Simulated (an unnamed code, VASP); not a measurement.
# Two plane-wave programs on NaP2

```
Na P
1.0
     3.27664    0.00000    0.00000
    -1.40788    5.45438    0.00000
    -0.40400   -1.11043    6.86746
Na P
2 4
Direct
  0.12216 0.78912 0.17356
  0.87784 0.21088 0.82644
  0.61026 0.67660 0.78411
  0.90579 0.30218 0.42542
  0.38974 0.32340 0.21590
  0.09421 0.69782 0.57458
```

Alike in both runs: functional PBE; dispersion D3(BJ); k mesh 8 × 6 × 4; occupations gaussian, width 0.02 eV; no spin polarisation.

The unnamed code relaxed the structure, and its values are those at the end. VASP's run is a single point on that final structure, the one shown.

|  | VASP | unnamed code |
| --- | --- | --- |
| version | VASP 6.6.1 | unnamed code |
| potentials or method | VASP PAW PBE potentials, release 64 (Na_pv, P) | scalar-relativistic, plane waves, PAW |
| plane-wave cutoff (eV) | 520 | 420 |
| valence electrons in the cell | 34 | 38 |

```csv
,VASP,unnamed code,unnamed code less VASP
gap on the k mesh at the Fermi level (eV),0.87,0.87,-0.001
least direct gap on the mesh (eV),1.65,1.63,-0.021
pressure (GPa),-0.2,0.0,+0.18
rms of the force components (eV/Å),0.030,0.003,-0.0270
```

VASP's potentials hold 34 valence electrons a cell and the unnamed code's 38, so a difference there can come from the potentials and not from the codes.

Time and hardware:

|  | unnamed code | VASP |
| --- | --- | --- |
| wall time | 11 s | not given |
| run on | 4 threads | 1 core |
| processor | Arm Neoverse V1 | AMD EPYC 9R45 (Zen 5) |
| launch command | `dft run input.yaml --threads 4 --pin off --max-ram 8192MiB --backend cpu --events-out ev --progress --plain --runs-dir out` | `mpirun -np 1 vasp_std > vasp.out` |

Each time is that of a single run on a shared host, so it is rough. The unnamed code's time covers its whole relaxation, of 2 steps. The unnamed code was a development build.
